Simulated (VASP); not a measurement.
# Zn4Se3S (Cm) in VASP: single point with PBEsol

Aim: the single point of Zn4Se3S with PBEsol.

All numbers are computed with VASP 6.6.1; they aren't measurements. Logs are shortened: lines on timing, memory, paths and dates and some standing lists are left out, and cuts for length are marked.

### 1 The cell of the first run

It takes space group Cm (No. 8, monoclinic). Conventional cell: a = 13.117 Å, b = 3.968 Å, c = 6.787 Å, α = 90.00°, β = 101.00°, γ = 90.00°. Zn (site symmetry m) has 1 S at 2.33 Å and 3 Se at 2.43 to 2.44 Å within 3.1 Å. Within 3.1 Å of Zn (site symmetry m) lie 2 S at 2.36 Å and 2 Se at 2.44 to 2.46 Å. Zn (site symmetry m) has 4 Se at 2.42 to 2.44 Å within 3.2 Å. Zn (site symmetry m) has 1 S at 2.34 Å and 3 Se at 2.44 to 2.45 Å within 3.1 Å. S (site symmetry m) has 4 Zn at 2.33 to 2.36 Å within 3.1 Å. Se (site symmetry m) has 4 Zn at 2.43 to 2.44 Å within 3.2 Å. Se (site symmetry m) has 4 Zn at 2.44 to 2.46 Å within 3.2 Å. Se (site symmetry m) has 4 Zn at 2.42 to 2.45 Å within 3.2 Å.

### 2 Single point, PBEsol (strained cell)

File INCAR:

```
SYSTEM = Zn4Se3S
ALGO = Normal
EDIFF = 1E-6
ENCUT = 520
GGA = PS
ISIF = 2
ISMEAR = 0
LASPH = .TRUE.
LCHARG = .TRUE.
LELF = .TRUE.
LREAL = .FALSE.
LVHAR = .TRUE.
LWAVE = .FALSE.
NBANDS = 46
NELM = 60
PREC = Accurate
SIGMA = 0.02
```

File KPOINTS:

```
k-points
0
G
  8 8 4
  0 0 0
```

File POSCAR:

```
Zn4Se3S
1.0
   -2.8060996083      2.8060996083      0.0000000000
   -2.8068721833     -5.6129717916      2.7514141908
    2.8071867991      2.8071867991      5.5045110283
Zn S Se
4 1 3
Direct
    0.0075789025      0.0151578050      0.0018972226
    0.7461038694      0.4922077387      0.2386595555
    0.4981384447     -0.0037231107      0.4997056312
    0.2482572261      0.4965144522      0.7600115376
    0.1883781086      0.3767562172      0.0636412565
    0.9357677067      0.8715354134      0.3078049236
    0.6873841912      0.3747683824      0.5618953829
    0.4383915508      0.8767831017      0.8163844902
```

Potentials or basis: VASP PAW PBE potentials, release 64 (Zn, S, Se).

On the command line:

```
$ cat potpaw_PBE.64/Zn/POTCAR potpaw_PBE.64/S/POTCAR potpaw_PBE.64/Se/POTCAR > POTCAR
$ mpirun -np 1 vasp_std > vasp.out
```

OUTCAR:

```text
SYSTEM = Zn4Se3S
   EDIFF = 1E-6
   ENCUT = 520
   GGA = PS
   ISIF = 2
   ISMEAR = 0
   LASPH = .TRUE.
   LREAL = .FALSE.
   NELM = 60
   PREC = Accurate

 ion  position               nearest neighbor table
   1  0.008  0.015  0.002-   5 2.33   8 2.43   8 2.43   6 2.44
   2  0.746  0.492  0.239-   5 2.36   5 2.36   6 2.44   7 2.46
   3  0.498  0.996  0.500-   8 2.42   6 2.43   6 2.43   7 2.44
   4  0.248  0.497  0.760-   5 2.34   7 2.44   7 2.44   8 2.45
   5  0.188  0.377  0.064-   1 2.33   4 2.34   2 2.36   2 2.36
   6  0.936  0.872  0.308-   3 2.43   3 2.43   1 2.44   2 2.44
   7  0.687  0.375  0.562-   3 2.44   4 2.44   4 2.44   2 2.46
   8  0.438  0.877  0.816-   3 2.42   1 2.43   1 2.43   4 2.45

  LATTYP: Found a base centered monoclinic cell.
 ALAT       =    13.1174946282
 B/A-ratio  =     0.3025291213
 C/A-ratio  =     0.5173830416
 COS(beta)  =    -0.1907519472

  Lattice vectors:

 A1 = (  -5.6129717916,  -2.8068721833,   2.7514141908)
 A2 = (  -2.8068721833,  -5.6129717916,   2.7514141908)
 A3 = (   2.8071867991,   2.8071867991,   5.5045110283)

Analysis of symmetry for initial positions (statically):
=====================================================================
 Subroutine PRICEL returns:
 Original cell was already a primitive cell.

 Routine SETGRP: Setting up the symmetry group for a
 base centered monoclinic supercell.

 Subroutine GETGRP returns: Found  2 space group operations
 (whereof  2 operations were pure point group operations)
 out of a pool of  4 trial point group operations.

The static configuration has the point symmetry C_1h.

Analysis of symmetry for dynamics (positions and initial velocities):
=====================================================================
 Subroutine PRICEL returns:
 Original cell was already a primitive cell.

 Routine SETGRP: Setting up the symmetry group for a
 base centered monoclinic supercell.

 Subroutine GETGRP returns: Found  2 space group operations
 (whereof  2 operations were pure point group operations)
 out of a pool of  4 trial point group operations.

The dynamic configuration has the point symmetry C_1h.

 Subroutine INISYM returns: Found  2 space group operations
 (whereof  2 operations are pure point group operations),
 and found     1 'primitive' translations

[... 105 lines left out ...]
   NELM   =     60;   NELMIN=  2; NELMDL= -5     # of ELM steps
   EDIFF  = 0.1E-05   stopping-criterion for ELM
   LREAL  =      F    real-space projection
   EDIFFG = 0.1E-04   stopping-criterion for IOM
   NSW    =      0    number of steps for IOM
   IBRION =     -1    ionic relax: 0-MD 1-quasi-New 2-CG
   NFREE  =      0    steps in history (QN), initial steepest desc. (CG)
   ISIF   =      2    stress and relaxation
   ISYM   =      2    0-nonsym 1-usesym 2-fastsym
   POTIM  = 0.5000    time-step for ionic-motion
   TEBEG  =    0.0;   TEEND  =   0.0 temperature during run
   PSTRESS=    0.0 pullay stress
   NELECT =      72.0000    total number of electrons
   NUPDOWN=      -1.0000    fix difference up-down
   EMIN   =  10.00;   EMAX   =-10.00  energy-range for DOS
   EFERMI =   0.00;   METHOD = LEGACY
   ISMEAR =     0;   SIGMA  =   0.02  broadening in eV -4-tet -1-fermi 0-gaus
   EFERMI_NEDOS =   21; number of points for ismear=-14 and -15
   IALGO  =     38    algorithm
   IMIX   =      4    mixing-type and parameters
     AMIX     =   0.40;   BMIX     =  1.00
     AMIX_MAG =   1.60;   BMIX_MAG =  1.00
  volume/ion in A,a.u.               =      21.68       146.27
  Fermi-wavevector in a.u.,A,eV,Ry     =   1.221334  2.307987 20.295225  1.491657
  Thomas-Fermi vector in A             =   2.356520
   LORBIT       =      0    0 simple, 1 ext, 2 COOP (PROOUT), +10 PAW based schemes
   GGA     = PS    functional components
   LHFCALC =     F    Hartree Fock is set to
   AEXX    =    0.0000 exact exchange contribution
   IVDW    =     0    specifies the selected vdW correction
   LEPSILON=     F    determine dielectric tensor
   LRPA    =     F    only Hartree local field effects (RPA)
 non-spin polarized calculation
 Gauss-broadening in eV      SIGMA  =   0.02
  energy-cutoff  :      520.00
  volume of cell :      173.40
 maximum number of plane-waves:      4693
 NGX is ok and might be reduce to    30

 number of electron      72.0000036 magnetization

 Free energy of the ion-electron system (eV)
  ---------------------------------------------------
  ext. energy  EPLUGINS =         0.00000000
  ---------------------------------------------------
  free energy    TOTEN  =       -27.85325504 eV

  energy without entropy =      -27.85325504  energy(sigma->0) =      -27.85325504

 E-fermi :   1.9426     XC(G=0):  -9.6702

 val. band max:        1.8038988879   @ k =   0.0000   0.0000   0.0000
 cond. band min:       3.1237971857   @ k =   0.0000   0.0000   0.0000
 fundamental gap:      1.3198982978
 Fermi energy:         1.9426470317

 k-point     1 :       0.0000    0.0000    0.0000
  band No.  band energies     occupation
      1     -11.6125      2.00000
      2     -10.7577      2.00000
      3     -10.6266      2.00000
      4     -10.5841      2.00000
      5      -4.8783      2.00000
      6      -4.8704      2.00000
[... 1165 lines left out ...]
     45       8.2839      0.00000
     46       8.3650      0.00000

 [... further k-points ...]
[... 5 lines left out ...]
  --------------------------------------------------------------------------------------
  -------------------------------------------------------------------------------------
  Total       -0.4981103     -0.4981103      0.2577851     -0.0005096     -0.0003897     -0.0003897
  in kB       -4.6023812     -4.6023812      2.3818523     -0.0047089     -0.0036011     -0.0036010
  external PRESSURE =      -2.2743033 kB  Pullay stress =       0.0000000 kB

 VOLUME and BASIS-vectors are now :
 -----------------------------------------------------------------------------
  energy-cutoff  :      520.00
  volume of cell :      173.40
      direct lattice vectors                 reciprocal lattice vectors
    -2.806099608  2.806099608  0.000000000    -0.222722045  0.133644492  0.045427710
    -2.806872183 -5.612971792  2.751414191    -0.089077554 -0.089077554  0.090855421
     2.807186799  2.807186799  5.504511028     0.044525162  0.044525162  0.136255355

 POSITION                                       TOTAL-FORCE (eV/Angst)
 -----------------------------------------------------------------------------------
     -0.05849     -0.05849      0.05215        -0.002475     -0.002475      0.001594
     -2.80524      0.00086      2.66797         0.001391      0.001391     -0.002890
     -2.79148     -2.79148      5.49181        -0.000420     -0.000420     -0.000217
      0.04321      0.04321      5.54961         0.001521      0.001521      0.002991
     -1.40746     -1.40746      1.38693        -0.000449     -0.000449      0.002373
     -4.20808     -1.40198      4.09227         0.000436      0.000436     -0.002356
     -1.40345      1.40265      4.12410        -0.001836     -0.001836     -0.000829
     -1.39944     -1.39944      6.90619         0.001833      0.001833     -0.000665
 -----------------------------------------------------------------------------------
    total drift:                                0.000524     -0.000055      0.000229

  FREE ENERGIE OF THE ION-ELECTRON SYSTEM (eV)
  ---------------------------------------------------
  free  energy   TOTEN  =       -27.8532550438 eV

  energy  without entropy=      -27.8532550438  energy(sigma->0) =      -27.85325504
```

OSZICAR:

```text
N       E                     dE             d eps       ncg     rms          rms(c)
DAV:   1     0.565278482709E+03    0.56528E+03   -0.32808E+04  7176   0.182E+03
DAV:   2     0.451526993841E+02   -0.52013E+03   -0.50074E+03  7176   0.419E+02
DAV:   3    -0.260118928213E+02   -0.71165E+02   -0.70040E+02  7984   0.146E+02
DAV:   4    -0.291439191750E+02   -0.31320E+01   -0.31200E+01  8538   0.301E+01
DAV:   5    -0.291793319451E+02   -0.35413E-01   -0.35401E-01  8278   0.322E+00    0.107E+01
DAV:   6    -0.278687520190E+02    0.13106E+01   -0.34818E+00 10118   0.401E+01    0.822E+00
DAV:   7    -0.278692329186E+02   -0.48090E-03   -0.23363E+00  7938   0.660E+00    0.346E+00
DAV:   8    -0.278537985989E+02    0.15434E-01   -0.75085E-02  9244   0.340E+00    0.108E+00
DAV:   9    -0.278531194062E+02    0.67919E-03   -0.25247E-02  9202   0.222E+00    0.309E-01
DAV:  10    -0.278530936016E+02    0.25805E-04   -0.20580E-03  9768   0.806E-01    0.212E-01
DAV:  11    -0.278531705666E+02   -0.76965E-04   -0.65180E-04  9264   0.187E-01    0.104E-01
DAV:  12    -0.278532393119E+02   -0.68745E-04   -0.16221E-04  8098   0.208E-01    0.307E-02
DAV:  13    -0.278532523396E+02   -0.13028E-04   -0.27154E-05  9438   0.101E-01    0.187E-02
DAV:  14    -0.278532546471E+02   -0.23075E-05   -0.15327E-05  8068   0.459E-02    0.783E-03
DAV:  15    -0.278532550438E+02   -0.39669E-06   -0.30334E-06  6784   0.201E-02
   1 F= -.27853255E+02 E0= -.27853255E+02  d E =-.552912E-25
```

It took 15 min on 1 thread of Intel Xeon (Emerald Rapids), shared host; peak memory 0.61 GiB.

What came out:

```
Free energy            : -27.8533 eV
Pressure               : -0.2 GPa
Largest force          : 0.004 eV/Å
Band gap on the k mesh : 1.32 eV
```

Forces in eV/Å, atoms in the order of the input:
```
Zn  -0.002 -0.002  0.002
Zn   0.001  0.001 -0.003
Zn   0.000  0.000  0.000
Zn   0.002  0.002  0.003
S    0.000  0.000  0.002
Se   0.000  0.000 -0.002
Se  -0.002 -0.002 -0.001
Se   0.002  0.002 -0.001
```

Caveat: the cell differs from its parent crystal (strained cell); the PAW data sets were made with another functional, which shifts forces and pressure a little. A k mesh can miss the band edges.
